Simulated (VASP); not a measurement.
# BeSeO4 (P1) in VASP: single point with PBE

Aim: the single point of BeSeO4 with PBE.

Everything below comes from runs of VASP 6.6.1. Logs are shortened: lines on timing, memory, paths and dates and some standing lists are left out, and cuts for length are marked.

## (1) The cell of the first run

The typed cell holds 12 atoms: a = 4.853 Å, b = 4.854 Å, c = 8.129 Å, α = 91.62°, β = 91.37°, γ = 118.95°.

## (2) Single point, PBE

File INCAR:

```
PREC = Accurate
ENCUT = 520
EDIFF = 1E-6
ISMEAR = 0
SIGMA = 0.1
LREAL = F
LASPH = T
NELM = 60
ALGO = Normal
ISIF = 2
LWAVE = F
LCHARG = F
GGA = PE
NBANDS = 44
```

File KPOINTS:

```
regular mesh
0
Gamma
  4 4 2
```

File POSCAR:

```
BeSeO4
1.0
    4.8525350980      0.0000000000      0.0000000000
   -2.3495097795      4.2480231801      0.0000000000
   -0.1937931186     -0.3697056441      8.1181892636
Be Se O
2 2 8
Direct
    0.6289278277      0.2945341458      0.0776125515
    0.3720334483      0.7118443269      0.5788567787
    0.7043909509      0.3728008510      0.4531279426
    0.2915403856      0.6241230277      0.9503957081
    0.7421286949      0.2599429642      0.2641922563
    0.3194857746      0.9714046028      0.0018596880
    0.5231833140      0.5664111917      0.0828499331
    0.9147246557      0.3526405567      0.9544965707
    0.0357098571      0.6882125659      0.5229343333
    0.4223500098      0.4735766234      0.4499249910
    0.6386623075      0.0853691986      0.5786793419
    0.4068627737      0.5991399454      0.7628339049
```

Potentials or basis: VASP PAW PBE potentials, release 64 (Be, Se, O).

Started as:

```sh
> cat potpaw_PBE.64/Be/POTCAR potpaw_PBE.64/Se/POTCAR potpaw_PBE.64/O/POTCAR > POTCAR
> mpirun -np 1 vasp_std > vasp.out
```

OUTCAR:

```text
PREC = Accurate
   ENCUT = 520
   EDIFF = 1E-6
   ISMEAR = 0
   LREAL = F
   LASPH = T
   NELM = 60
   ISIF = 2
   GGA = PE

 ion  position               nearest neighbor table
   1  0.629  0.295  0.078-   7 1.63   5 1.64   8 1.65   6 1.65
   2  0.372  0.712  0.579-   9 1.63  12 1.64  11 1.64  10 1.65
   3  0.704  0.373  0.453-   5 1.66  11 1.66  10 1.66   9 1.67
   4  0.292  0.624  0.950-  12 1.66   8 1.66   7 1.66   6 1.66
   5  0.742  0.260  0.264-   1 1.64   3 1.66
   6  0.319  0.971  0.002-   1 1.65   4 1.66
   7  0.523  0.566  0.083-   1 1.63   4 1.66
   8  0.915  0.353  0.954-   1 1.65   4 1.66
   9  0.036  0.688  0.523-   2 1.63   3 1.67
  10  0.422  0.474  0.450-   2 1.65   3 1.66
  11  0.639  0.085  0.579-   2 1.64   3 1.66
  12  0.407  0.599  0.763-   2 1.64   4 1.66

  LATTYP: Found a triclinic cell.
 ALAT       =     4.8544718706
 B/A-ratio  =     2.3662078336
 C/A-ratio  =     0.9996010333
 COS(alpha) =     0.0035064568
 COS(beta)  =     0.4839887514
 COS(gamma) =     0.6207746132

  Lattice vectors:

 A1 = (   2.3495097795,  -4.2480231801,   0.0000000000)
 A2 = (   0.0402775796,  -8.1263407161,  -8.1181892636)
 A3 = (   4.8525350980,   0.0000000000,   0.0000000000)

Analysis of symmetry for initial positions (statically):
=====================================================================
 Subroutine PRICEL returns:
 Original cell was already a primitive cell.

 Routine SETGRP: Setting up the symmetry group for a
 triclinic supercell.

 Subroutine GETGRP returns: Found  1 space group operations
 (whereof  1 operations were pure point group operations)
 out of a pool of  2 trial point group operations.

The static configuration has the point symmetry C_1 .

Analysis of symmetry for dynamics (positions and initial velocities):
=====================================================================
 Subroutine PRICEL returns:
 Original cell was already a primitive cell.

 Routine SETGRP: Setting up the symmetry group for a
 triclinic supercell.

 Subroutine GETGRP returns: Found  1 space group operations
 (whereof  1 operations were pure point group operations)
 out of a pool of  2 trial point group operations.

The dynamic configuration has the point symmetry C_1 .

 Subroutine INISYM returns: Found  1 space group operations
 (whereof  1 operations are pure point group operations),
 and found     1 'primitive' translations

----------------------------------------------------------------------------------------

                                     Primitive cell

  volume of cell :     167.3458

  direct lattice vectors                    reciprocal lattice vectors
     4.852535098  0.000000000  0.000000000     0.206077850  0.113978174  0.010109994
    -2.349509779  4.248023180  0.000000000     0.000000000  0.235403612  0.010720376
    -0.193793119 -0.369705644  8.118189264     0.000000000  0.000000000  0.123180178

  length of vectors
     4.852535098  4.854471871  8.128913516     0.235714480  0.235647591  0.123180178

  position of ions in fractional coordinates (direct lattice)
     0.628927828  0.294534146  0.077612552
     0.372033448  0.711844327  0.578856779
     0.704390951  0.372800851  0.453127943
     0.291540386  0.624123028  0.950395708
     0.742128695  0.259942964  0.264192256
     0.319485775  0.971404603  0.001859688
     0.523183314  0.566411192  0.082849933
     0.914724656  0.352640557  0.954496571
     0.035709857  0.688212566  0.522934333
     0.422350010  0.473576623  0.449924991
     0.638662307  0.085369199  0.578679342
     0.406862774  0.599139945  0.762833905

  ion indices of the primitive-cell ions
   primitive index   ion index
                 1           1
                 2           2
                 3           3
                 4           4
                 5           5
                 6           6
                 7           7
                 8           8
                 9           9
                10          10
                11          11
                12          12

----------------------------------------------------------------------------------------

 KPOINTS: regular mesh

Automatic generation of k-mesh.
 Grid dimensions read from file:
 generate k-points for:    4    4    2

 Generating k-lattice:

  Cartesian coordinates                     Fractional coordinates (reciprocal lattice)
     0.051519462  0.028494543  0.002527498     0.250000000 -0.000000000 -0.000000000
     0.000000000  0.058850903  0.002680094     0.000000000  0.250000000  0.000000000
     0.000000000  0.000000000  0.061590089     0.000000000  0.000000000  0.500000000

  Length of vectors
     0.058928620  0.058911898  0.061590089

  Shift w.r.t. Gamma in fractional coordinates (k-lattice)
     0.000000000  0.000000000  0.000000000

 Subroutine IBZKPT returns following result:
 ===========================================

 Found     20 irreducible k-points:

 Following reciprocal coordinates:
            Coordinates               Weight
  0.000000  0.000000  0.000000      1.000000
  0.250000  0.000000  0.000000      2.000000
  0.500000  0.000000  0.000000      1.000000
  0.000000  0.250000  0.000000      2.000000
  0.250000  0.250000  0.000000      2.000000
  0.500000  0.250000  0.000000      2.000000
[... 12 lines left out ...]
  0.250000  0.500000  0.500000      2.000000
  0.500000  0.500000  0.500000      1.000000
   k-points           NKPTS =     20   k-points in BZ     NKDIM =     20   number of bands    NBANDS=     44
   number of dos      NEDOS =    301   number of ions     NIONS =     12
   total plane-waves  NPLWV =  77760
   dimension x,y,z NGX =    36 NGY =   36 NGZ =   60
   dimension x,y,z NGXF=    72 NGYF=   72 NGZF=  120
   ions per type =               2   2   8
   NGX,Y,Z   is equivalent  to a cutoff of  12.33, 12.33, 12.27 a.u.
   NGXF,Y,Z  is equivalent  to a cutoff of  24.67, 24.66, 24.54 a.u.
 SYSTEM =  unknown system
   PREC   = accura    normal or accurate (medium, high low for compatibility)
   ISTART =      0    job   : 0-new  1-cont  2-samecut
   ICHARG =      2    charge: 1-file 2-atom 10-const
   ISPIN  =      1    spin polarized calculation?
   LNONCOLLINEAR =      F non collinear calculations
   LSORBIT =      F    spin-orbit coupling
   LASPH  =      T    aspherical Exc in radial PAW
   ENCUT  =  520.0 eV  38.22 Ry    6.18 a.u.   9.02  9.03 15.11*2*pi/ulx,y,z
   NELM   =     60;   NELMIN=  2; NELMDL= -5     # of ELM steps
   EDIFF  = 0.1E-05   stopping-criterion for ELM
   LREAL  =      F    real-space projection
   EDIFFG = 0.1E-04   stopping-criterion for IOM
   NSW    =      0    number of steps for IOM
   IBRION =     -1    ionic relax: 0-MD 1-quasi-New 2-CG
   NFREE  =      0    steps in history (QN), initial steepest desc. (CG)
   ISIF   =      2    stress and relaxation
   ISYM   =      2    0-nonsym 1-usesym 2-fastsym
   POTIM  = 0.5000    time-step for ionic-motion
   TEBEG  =    0.0;   TEEND  =   0.0 temperature during run
   PSTRESS=    0.0 pullay stress
   NELECT =      64.0000    total number of electrons
   NUPDOWN=      -1.0000    fix difference up-down
   EMIN   =  10.00;   EMAX   =-10.00  energy-range for DOS
   EFERMI =   0.00;   METHOD = LEGACY
   ISMEAR =     0;   SIGMA  =   0.10  broadening in eV -4-tet -1-fermi 0-gaus
   EFERMI_NEDOS =   21; number of points for ismear=-14 and -15
   IALGO  =     38    algorithm
   IMIX   =      4    mixing-type and parameters
     AMIX     =   0.40;   BMIX     =  1.00
     AMIX_MAG =   1.60;   BMIX_MAG =  1.00
  volume/ion in A,a.u.               =      13.95        94.11
  Fermi-wavevector in a.u.,A,eV,Ry     =   1.188310  2.245581 19.212538  1.412082
  Thomas-Fermi vector in A             =   2.324443
   LORBIT       =      0    0 simple, 1 ext, 2 COOP (PROOUT), +10 PAW based schemes
   GGA     = PE    functional components
   LHFCALC =     F    Hartree Fock is set to
   AEXX    =    0.0000 exact exchange contribution
   IVDW    =     0    specifies the selected vdW correction
   LEPSILON=     F    determine dielectric tensor
   LRPA    =     F    only Hartree local field effects (RPA)
 non-spin polarized calculation
 Gauss-broadening in eV      SIGMA  =   0.10
  energy-cutoff  :      520.00
  volume of cell :      167.35
 maximum number of plane-waves:      4530
   NGX = 19   NGY = 19   NGZ = 31

 number of electron      64.0000006 magnetization

 Free energy of the ion-electron system (eV)
  ---------------------------------------------------
  ext. energy  EPLUGINS =         0.00000000
  ---------------------------------------------------
  free energy    TOTEN  =       -69.73678943 eV

  energy without entropy =      -69.73678943  energy(sigma->0) =      -69.73678943

 E-fermi :  -0.4987     XC(G=0):  -8.4998

 val. band max:       -0.9706299424   @ k =   0.5000   0.5000   0.0000
 cond. band min:       2.9390047223   @ k =   0.0000   0.0000   0.0000
 fundamental gap:      3.9096346646
 Fermi energy:        -0.4986512312

 k-point     1 :       0.0000    0.0000    0.0000
  band No.  band energies     occupation
      1     -21.9808      2.00000
      2     -21.8149      2.00000
      3     -18.7446      2.00000
      4     -18.4689      2.00000
      5     -18.4343      2.00000
      6     -18.4103      2.00000
[... 36 lines left out ...]
     43      10.1855      0.00000
     44      11.6080      0.00000

 k-point     2 :       0.2500    0.0000    0.0000
  band No.  band energies     occupation
      1     -21.9019      2.00000
      2     -21.7700      2.00000
      3     -18.7858      2.00000
      4     -18.5310      2.00000
      5     -18.4777      2.00000
      6     -18.4391      2.00000
[... 36 lines left out ...]
     43      10.5390      0.00000
     44      11.0130      0.00000

 k-point     3 :       0.5000    0.0000    0.0000
  band No.  band energies     occupation
      1     -21.8041      2.00000
      2     -21.7356      2.00000
      3     -18.8163      2.00000
      4     -18.7203      2.00000
      5     -18.4816      2.00000
      6     -18.4556      2.00000
[... 36 lines left out ...]
     43      10.0511      0.00000
     44      10.8957      0.00000

 k-point     4 :       0.0000    0.2500    0.0000
  band No.  band energies     occupation
      1     -21.9040      2.00000
      2     -21.7682      2.00000
      3     -18.7810      2.00000
      4     -18.5464      2.00000
      5     -18.4825      2.00000
      6     -18.4271      2.00000
[... 694 lines left out ...]
     43       9.9481      0.00000
     44      10.8484      0.00000

 k-point    19 :       0.2500    0.5000    0.5000
  band No.  band energies     occupation
      1     -21.7764      2.00000
      2     -21.7660      2.00000
      3     -18.8107      2.00000
      4     -18.7622      2.00000
      5     -18.4693      2.00000
      6     -18.4526      2.00000
[... 36 lines left out ...]
     43      10.2715      0.00000
     44      10.7582      0.00000

 k-point    20 :       0.5000    0.5000    0.5000
  band No.  band energies     occupation
      1     -21.7742      2.00000
      2     -21.7686      2.00000
      3     -18.8215      2.00000
      4     -18.8046      2.00000
      5     -18.4666      2.00000
      6     -18.4280      2.00000
[... 36 lines left out ...]
     43       9.9433      0.00000
     44      10.5640      0.00000

------------------------ aborting loop because EDIFF is reached ----------------------------------------

  FORCE on cell =-STRESS in cart. coord.  units (eV):
  Direction    XX          YY          ZZ          XY          YZ          ZX
  --------------------------------------------------------------------------------------
  -------------------------------------------------------------------------------------
  Total        1.0105797      0.9904707      0.9937828     -0.0498063      0.0223977      0.0062026
  in kB        9.6753442      9.4828197      9.5145292     -0.4768477      0.2144366      0.0593839
  external PRESSURE =       9.5575644 kB  Pullay stress =       0.0000000 kB

 VOLUME and BASIS-vectors are now :
 -----------------------------------------------------------------------------
  energy-cutoff  :      520.00
  volume of cell :      167.35
      direct lattice vectors                 reciprocal lattice vectors
     4.852535098  0.000000000  0.000000000     0.206077850  0.113978174  0.010109994
    -2.349509779  4.248023180  0.000000000     0.000000000  0.235403612  0.010720376
    -0.193793119 -0.369705644  8.118189264     0.000000000  0.000000000  0.123180178

 POSITION                                       TOTAL-FORCE (eV/Angst)
 -----------------------------------------------------------------------------------
      2.34484      1.22249      0.63007         0.007523     -0.002282     -0.002312
      0.02064      2.80992      4.69927        -0.001284      0.001858      0.005443
      2.45437      1.41614      3.67858         0.010948     -0.014864      0.001130
     -0.23585      2.29992      7.71549         0.000253     -0.008859     -0.008994
      2.93927      1.00657      2.14476         0.065914     -0.054024     -0.236162
     -0.73237      4.12586      0.01510        -0.097997      0.228407      0.068249
      1.19192      2.37550      0.67259         0.187976     -0.046656      0.159618
      3.42523      1.14514      7.74878        -0.184184     -0.166176      0.017539
     -1.54502      2.73021      4.24528         0.128401      0.193399      0.085070
      0.84960      1.84542      3.65258        -0.248079      0.070763     -0.002477
      2.78641      0.14871      4.69783         0.042521     -0.195944      0.148188
      0.41880      2.26314      6.19283         0.088007     -0.005621     -0.235291
 -----------------------------------------------------------------------------------
    total drift:                               -0.000112     -0.000628     -0.000077

  FREE ENERGIE OF THE ION-ELECTRON SYSTEM (eV)
  ---------------------------------------------------
  free  energy   TOTEN  =       -69.7367894289 eV

  energy  without entropy=      -69.7367894289  energy(sigma->0) =      -69.73678943
```

It took 4.1 min on 1 thread of Intel Xeon 8259CL, shared host; peak memory 0.33 GiB.

Results:

- Free energy: -69.7368 eV
- Pressure: 1.0 GPa
- Largest force: 0.258 eV/Å
- Band gap on the k mesh: 3.91 eV (least direct gap 4.01 eV)

Forces on the atoms (eV/Å):
```
Be   0.008 -0.002 -0.002
Be  -0.001  0.002  0.005
Se   0.011 -0.015  0.001
Se   0.000 -0.009 -0.009
O    0.066 -0.054 -0.236
O   -0.098  0.228  0.068
O    0.188 -0.047  0.160
O   -0.184 -0.166  0.018
O    0.128  0.193  0.085
O   -0.248  0.071 -0.002
O    0.043 -0.196  0.148
O    0.088 -0.006 -0.235
```

A k mesh can miss the band edges.
